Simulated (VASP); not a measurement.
Input of a VASP 6.6.1 run:

File INCAR:

```
SYSTEM = Ru
  PREC = Accurate
  ENCUT = 560
  EDIFF = 1E-6
  ISMEAR = 0
  SIGMA = 0.1
  LREAL = .FALSE.
  LASPH = .TRUE.
  NELM = 120
  ALGO = Normal
  ISIF = 2
  LWAVE = .FALSE.
  LCHARG = .FALSE.
  NBANDS = 40
  GGA_COMPAT = .FALSE.
```

Contents of KPOINTS:

```
Automatic mesh
0
G
  9 6 15
  0 0 0
```

Contents of POSCAR:

```
Ru
1.0
    3.9621891213      0.0000000000      0.0000000000
    0.0000000000      5.6033814753      0.0011437542
    0.0000000000      1.4013231305      2.3385930335
Ru
4
Direct
    0.2500000000      0.1657551117      0.3364385049
    0.2500000000      0.6657551117      0.3364385049
    0.7500000000      0.3342448883      0.6635614951
    0.7500000000      0.8342448883      0.6635614951
```

Potentials or basis: VASP PAW LDA potentials, release 64 (Ru_sv).

The run is started by

```sh
$ cat potpaw_LDA.64/Ru_sv/POTCAR > POTCAR
$ mpirun -np 1 vasp_std > vasp.out
```

(1) What does it give for the pressure?

(2) Predict the band gap on the k mesh.

Results:

(1) 8.6 GPa.

(2) zero (bands 32 and 33 overlap by 2.12 eV).

Caveat: the stress differs along the axes, from -12 to 37 GPa.

Cost: the LDA single point behind this (4 atoms in its input) took 6 min of wall time on one MPI rank of Intel Xeon Platinum 8259CL (Skylake/Cascade Lake). The host was shared with other jobs.
